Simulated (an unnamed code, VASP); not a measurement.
# Li3ReBi: VASP beside the unnamed code

```
CELL_PARAMETERS angstrom
4.11844 2.37778 3.48183
-4.11844 2.37778 3.48183
0.00000 -4.75557 3.48183
ATOMIC_POSITIONS crystal
Li 0.07839 0.42161 0.75000
Li 0.42161 0.75000 0.07839
Li 0.92161 0.57839 0.25000
Li 0.25000 0.92161 0.57839
Li 0.57839 0.25000 0.92161
Li 0.75000 0.07839 0.42161
Re 0.75000 0.75000 0.75000
Re 0.25000 0.25000 0.25000
Bi 0.50000 0.50000 0.50000
Bi 0.00000 0.00000 0.00000
```

Alike in both runs: task relaxation of cell and atoms; functional PBE; k mesh 6 × 6 × 6; occupations gaussian, width 0.1 eV; no spin polarisation.

```csv
,VASP,unnamed code
version,VASP 6.6.1,unnamed code
potentials or method,"VASP PAW PBE potentials, release 64 (Li_sv, Re, Bi_d)","scalar-relativistic, plane waves, PAW"
plane-wave cutoff (eV),600,420
valence electrons in the cell,62,78
```

VASP gave:

- gap on the k mesh at the Fermi level, each at its own relaxed structure (eV): none
- relaxed volume (Å³/atom): 20.51
- relaxed length of the cell vector where the two differ most in proportion (Å): 5.898

Q: What did the unnamed code give for the same quantities?

A: gap on the k mesh at the Fermi level, each at its own relaxed structure (eV): none; relaxed volume (Å³/atom): 20.59; relaxed length of the cell vector where the two differ most in proportion (Å): 5.906.

A gap of «none» marks a metal or a gap that the smearing closes. VASP's potentials hold 62 valence electrons a cell and the unnamed code's 78, so a difference there can come from the potentials and not from the codes.

Spin-orbit coupling is off throughout. Noted on VASP's run: the cutoff is under 1.25 times that of the potentials, so the pressure is a little rough.

Cost of the runs:

- unnamed code: 84 s of wall time on 1 thread of an Arm Neoverse V2, started by `dft run input.yaml --threads 1 --pin off --max-ram 2560MiB --backend cpu --events-out ev --progress --plain --runs-dir out`.

Each time is that of a single run on a host shared with other jobs, which can slow it. The unnamed code's time covers its whole relaxation, of 4 steps. The unnamed code was a development build. These times show the scale of the cost.
